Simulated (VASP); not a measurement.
# In (C2) in VASP: single point with PBE

Aim: the single point of In with PBE.

All numbers are computed with VASP 6.6.1; they aren't measurements. Logs are shortened: lines on timing, memory, paths and dates and some standing lists are left out, and cuts for length are marked.

## Step 1: The cell of the first run

It takes space group C2 (No. 5, monoclinic). Conventional cell: a = 3.655 Å, b = 5.518 Å, c = 10.484 Å, α = 90.00°, β = 95.18°, γ = 90.00°. In (site symmetry 1) has 12 In at 2.96 to 3.66 Å within 3.9 Å. In (site symmetry 2) has 12 In at 3.24 to 3.66 Å within 4.3 Å. In (site symmetry 2) has 12 In at 2.96 to 3.66 Å within 3.9 Å.

## Step 2: Single point, PBE (strained and its atoms moved)

Contents of INCAR:

```
ALGO = Fast
EDIFF = 1E-6
ENCUT = 520
GGA = PE
ISIF = 2
ISMEAR = 0
LASPH = T
LCHARG = F
LREAL = F
LWAVE = F
NBANDS = 34
NELM = 80
PREC = Accurate
SIGMA = 0.1
```

Contents of KPOINTS:

```
k-points
0
Gamma
  14 14 4
```

Contents of POSCAR:

```
In
1.0
    3.3022518819     -0.2018306318     -0.0779066239
   -1.8259163953      3.1625740466      0.1558298624
   -0.2501212456      0.4332842994     10.4717212171
In
4
Direct
    0.0232905444     -0.0148493697     -0.0132981153
    0.3392193023      0.6696096562      0.2500000000
    0.0232905444      0.0381399140      0.5132981153
    0.6141996089      0.3070997995      0.7500000000
```

Potentials or basis: VASP PAW PBE potentials, release 64 (In_d).

On the command line:

```console
$ cat potpaw_PBE.64/In_d/POTCAR > POTCAR
$ mpirun -np 1 vasp_std > vasp.out
```

OUTCAR:

```text
EDIFF = 1E-6
   ENCUT = 520
   GGA = PE
   ISIF = 2
   ISMEAR = 0
   LASPH = T
   LREAL = F
   NELM = 80
   PREC = Accurate

 ion  position               nearest neighbor table
   1  0.023  0.985  0.987-   4 2.96   4 3.21   2 3.24   4 3.35   2 3.35   2 3.61
   2  0.339  0.670  0.250-   3 3.24   1 3.24   1 3.35   3 3.35   3 3.61   1 3.61
   3  0.023  0.038  0.513-   4 2.96   4 3.21   2 3.24   4 3.35   2 3.35   2 3.61
   4  0.614  0.307  0.750-   1 2.96   3 2.96   3 3.21   1 3.21   3 3.35   1 3.35

  LATTYP: Found a base centered monoclinic cell.
 ALAT       =     3.6551509174
 B/A-ratio  =     1.5096050947
 C/A-ratio  =     2.8681894899
 COS(beta)  =    -0.0902624494

  Lattice vectors:

 A1 = (  -1.4763354866,  -2.9607434148,  -0.0779232385)
 A2 = (   3.3022518819,  -0.2018306318,  -0.0779066239)
 A3 = (  -0.2501212456,   0.4332842994,  10.4717212171)

Analysis of symmetry for initial positions (statically):
=====================================================================
 Subroutine PRICEL returns:
 Original cell was already a primitive cell.

 Routine SETGRP: Setting up the symmetry group for a
 base centered monoclinic supercell.

 Subroutine GETGRP returns: Found  2 space group operations
 (whereof  1 operations were pure point group operations)
 out of a pool of  4 trial point group operations.

The static configuration has the point symmetry C_1 .
 The point group associated with its full space group is C_2 .

Analysis of symmetry for dynamics (positions and initial velocities):
=====================================================================
 Subroutine PRICEL returns:
 Original cell was already a primitive cell.

 Routine SETGRP: Setting up the symmetry group for a
 base centered monoclinic supercell.

 Subroutine GETGRP returns: Found  2 space group operations
 (whereof  1 operations were pure point group operations)
 out of a pool of  4 trial point group operations.

The dynamic configuration has the point symmetry C_1 .
 The point group associated with its full space group is C_2 .

 Subroutine INISYM returns: Found  2 space group operations
 (whereof  1 operations are pure point group operations),
 and found     1 'primitive' translations

----------------------------------------------------------------------------------------

                                     Primitive cell

  volume of cell :     105.2884

  direct lattice vectors                    reciprocal lattice vectors
     3.302251882 -0.201830632 -0.077906624     0.313900297  0.181230813 -0.000001082
    -1.825916395  3.162574047  0.155829862     0.019752959  0.328248498 -0.013110002
    -0.250121246  0.433284299 10.471721217     0.002041385 -0.003536366  0.095690367

  length of vectors
     3.309331131  3.655150917 10.483665445     0.362461038  0.329103522  0.095777448

  position of ions in fractional coordinates (direct lattice)
     0.023290544  0.985150630  0.986701885
     0.339219302  0.669609656  0.250000000
     0.023290544  0.038139914  0.513298115
     0.614199609  0.307099800  0.750000000

  ion indices of the primitive-cell ions
   primitive index   ion index
                 1           1
                 2           2
                 3           3
                 4           4

----------------------------------------------------------------------------------------

 KPOINTS: k-points

Automatic generation of k-mesh.
 Grid dimensions read from file:
 generate k-points for:   14   14    4

 Generating k-lattice:

  Cartesian coordinates                     Fractional coordinates (reciprocal lattice)
     0.022421450  0.012945058 -0.000000077     0.071428571 -0.000000000 -0.000000000
     0.001410926  0.023446321 -0.000936429    -0.000000000  0.071428571  0.000000000
     0.000510346 -0.000884091  0.023922592     0.000000000  0.000000000  0.250000000

  Length of vectors
     0.025890074  0.023507394  0.023944362

  Shift w.r.t. Gamma in fractional coordinates (k-lattice)
     0.000000000  0.000000000  0.000000000

 Subroutine IBZKPT returns following result:
 ===========================================

 Found    219 irreducible k-points:

 Following reciprocal coordinates:
            Coordinates               Weight
  0.000000  0.000000  0.000000      1.000000
  0.071429  0.000000 -0.000000      2.000000
  0.142857  0.000000  0.000000      2.000000
  0.214286  0.000000  0.000000      2.000000
  0.285714  0.000000 -0.000000      2.000000
  0.357143 -0.000000 -0.000000      2.000000
[... 16 lines left out ...]
 -0.071429  0.142857  0.000000      2.000000
 -0.000000  0.214286  0.000000      4.000000
 [... further k-points ...]
   k-points           NKPTS =    219   k-points in BZ     NKDIM =    219   number of bands    NBANDS=     34
   number of dos      NEDOS =    301   number of ions     NIONS =      4
   total plane-waves  NPLWV =  62720
   dimension x,y,z NGX =    28 NGY =   28 NGZ =   80
   dimension x,y,z NGXF=    56 NGYF=   56 NGZF=  160
   ions per type =               4
   NGX,Y,Z   is equivalent  to a cutoff of  14.07, 12.74, 12.69 a.u.
   NGXF,Y,Z  is equivalent  to a cutoff of  28.13, 25.47, 25.37 a.u.
 SYSTEM =  unknown system
   PREC   = accura    normal or accurate (medium, high low for compatibility)
   ISTART =      0    job   : 0-new  1-cont  2-samecut
   ICHARG =      2    charge: 1-file 2-atom 10-const
   ISPIN  =      1    spin polarized calculation?
   LNONCOLLINEAR =      F non collinear calculations
   LSORBIT =      F    spin-orbit coupling
   LASPH  =      T    aspherical Exc in radial PAW
   ENCUT  =  520.0 eV  38.22 Ry    6.18 a.u.   6.15  6.80 19.49*2*pi/ulx,y,z
   NELM   =     80;   NELMIN=  2; NELMDL= -5     # of ELM steps
   EDIFF  = 0.1E-05   stopping-criterion for ELM
   LREAL  =      F    real-space projection
   EDIFFG = 0.1E-04   stopping-criterion for IOM
   NSW    =      0    number of steps for IOM
   IBRION =     -1    ionic relax: 0-MD 1-quasi-New 2-CG
   NFREE  =      0    steps in history (QN), initial steepest desc. (CG)
   ISIF   =      2    stress and relaxation
   ISYM   =      2    0-nonsym 1-usesym 2-fastsym
   POTIM  = 0.5000    time-step for ionic-motion
   TEBEG  =    0.0;   TEEND  =   0.0 temperature during run
   PSTRESS=    0.0 pullay stress
   NELECT =      52.0000    total number of electrons
   NUPDOWN=      -1.0000    fix difference up-down
   EMIN   =  10.00;   EMAX   =-10.00  energy-range for DOS
   EFERMI =   0.00;   METHOD = LEGACY
   ISMEAR =     0;   SIGMA  =   0.10  broadening in eV -4-tet -1-fermi 0-gaus
   EFERMI_NEDOS =   21; number of points for ismear=-14 and -15
   IALGO  =     68    algorithm
   IMIX   =      4    mixing-type and parameters
     AMIX     =   0.40;   BMIX     =  1.00
     AMIX_MAG =   1.60;   BMIX_MAG =  1.00
  volume/ion in A,a.u.               =      26.32       177.63
  Fermi-wavevector in a.u.,A,eV,Ry     =   1.294044  2.445389 22.783634  1.674550
  Thomas-Fermi vector in A             =   2.425652
   LORBIT       =      0    0 simple, 1 ext, 2 COOP (PROOUT), +10 PAW based schemes
   GGA     = PE    functional components
   LHFCALC =     F    Hartree Fock is set to
   AEXX    =    0.0000 exact exchange contribution
   IVDW    =     0    specifies the selected vdW correction
   LEPSILON=     F    determine dielectric tensor
   LRPA    =     F    only Hartree local field effects (RPA)
 non-spin polarized calculation
 RMM-DIIS sequential band-by-band and
 Gauss-broadening in eV      SIGMA  =   0.10
  energy-cutoff  :      520.00
  volume of cell :      105.29
 maximum number of plane-waves:      2859
 NGX is ok and might be reduce to    28

 number of electron      52.0000000 magnetization

 Free energy of the ion-electron system (eV)
  ---------------------------------------------------
  ext. energy  EPLUGINS =         0.00000000
  ---------------------------------------------------
  free energy    TOTEN  =       -10.03327667 eV

  energy without entropy =      -10.02369813  energy(sigma->0) =      -10.02848740

 E-fermi :   7.4719     XC(G=0): -10.2071

 val. band max:        7.4570243807   @ k =   0.0714   0.2857  -0.0000
 cond. band min:       7.4778851250   @ k =   0.4286  -0.1429   0.2500
 fundamental gap:      0.0208607443
 Fermi energy:         7.4718729241

 k-point     1 :       0.0000    0.0000    0.0000
  band No.  band energies     occupation
      1      -7.3782      2.00000
      2      -7.3691      2.00000
      3      -7.3290      2.00000
      4      -7.3162      2.00000
      5      -7.2530      2.00000
      6      -7.2494      2.00000
[... 26 lines left out ...]
     33      15.7621      0.00000
     34      16.5462      0.00000

 k-point     2 :       0.0714    0.0000   -0.0000
  band No.  band energies     occupation
      1      -7.3628      2.00000
      2      -7.3617      2.00000
      3      -7.3218      2.00000
      4      -7.3185      2.00000
      5      -7.2489      2.00000
      6      -7.2349      2.00000
[... 26 lines left out ...]
     33      15.6861      0.00000
     34      16.4467      0.00000

 k-point     3 :       0.1429    0.0000    0.0000
  band No.  band energies     occupation
      1      -7.3584      2.00000
      2      -7.3463      2.00000
      3      -7.3084      2.00000
      4      -7.2932      2.00000
      5      -7.2437      2.00000
      6      -7.1840      2.00000
[... 26 lines left out ...]
     33      14.6268      0.00000
     34      15.4052      0.00000
[... 704 lines left out ...]
 k-point    23 :      -0.0714    0.1429    0.0000
  band No.  band energies     occupation
      1      -7.3842      2.00000
      2      -7.3543      2.00000
      3      -7.3288      2.00000
      4      -7.3129      2.00000
      5      -7.2485      2.00000
      6      -7.2398      2.00000
[... 26 lines left out ...]
     33      14.6449      0.00000
     34      16.4103      0.00000

 k-point    24 :      -0.0000    0.2143    0.0000
  band No.  band energies     occupation
      1      -7.4049      2.00000
      2      -7.3520      2.00000
      3      -7.3242      2.00000
      4      -7.3060      2.00000
      5      -7.2533      2.00000
      6      -7.1955      2.00000
[... 26 lines left out ...]
     33      14.2512      0.00000
     34      15.1314      0.00000

 [... further k-points ...]

------------------------ aborting loop because EDIFF is reached ----------------------------------------

  FORCE on cell =-STRESS in cart. coord.  units (eV):
  Direction    XX          YY          ZZ          XY          YZ          ZX
  --------------------------------------------------------------------------------------
  -------------------------------------------------------------------------------------
  Total        1.5789980      1.0816898      2.9344186      0.4306741     -0.3666856      0.2117229
  in kB       24.0276585     16.4601049     44.6531313      6.5535797     -5.5798647      3.2217939
  external PRESSURE =      28.3802982 kB  Pullay stress =       0.0000000 kB

 VOLUME and BASIS-vectors are now :
 -----------------------------------------------------------------------------
  energy-cutoff  :      520.00
  volume of cell :      105.29
      direct lattice vectors                 reciprocal lattice vectors
     3.302251882 -0.201830632 -0.077906624     0.313900297  0.181230813 -0.000001082
    -1.825916395  3.162574047  0.155829862     0.019752959  0.328248498 -0.013110002
    -0.250121246  0.433284299 10.471721217     0.002041385 -0.003536366  0.095690367

 POSITION                                       TOTAL-FORCE (eV/Angst)
 -----------------------------------------------------------------------------------
     -1.96869      3.53843     10.48417        -0.139908     -0.091144      0.522325
     -0.16499      2.15755      2.69585        -0.012205     -0.007047     -0.000000
     -0.12112      0.33832      5.37924        -0.148890     -0.075594     -0.522326
      1.27991      1.17222      7.85380         0.301004      0.173784      0.000001
 -----------------------------------------------------------------------------------
    total drift:                                0.001016      0.000584      0.000002

  FREE ENERGIE OF THE ION-ELECTRON SYSTEM (eV)
  ---------------------------------------------------
  free  energy   TOTEN  =       -10.0332766652 eV

  energy  without entropy=      -10.0236981314  energy(sigma->0) =      -10.02848740
```

It took 7.8 min on 1 thread of Intel Xeon 6975P-C (Granite Rapids), shared host; peak memory 0.64 GiB.

Results:

```
Free energy            : -10.0333 eV
Pressure               : 2.8 GPa
Largest force          : 0.548 eV/Å
Band gap on the k mesh : zero (bands 26 and 27 overlap by 5.91 eV)
```

Forces on the atoms (eV/Å):
```
In  -0.140 -0.091  0.522
In  -0.012 -0.007  0.000
In  -0.149 -0.076 -0.522
In   0.301  0.174  0.000
```

Stress tensor (GPa, compression positive):
```
 2.40  0.66  0.32
 0.66  1.65 -0.56
 0.32 -0.56  4.47
```

Caveat: the cell differs from its parent crystal (strained and its atoms moved); spin-orbit coupling is left out, which moves the levels of the heavy elements.

The gap in the log of VASP goes by the Fermi energy; the results here count the filled bands.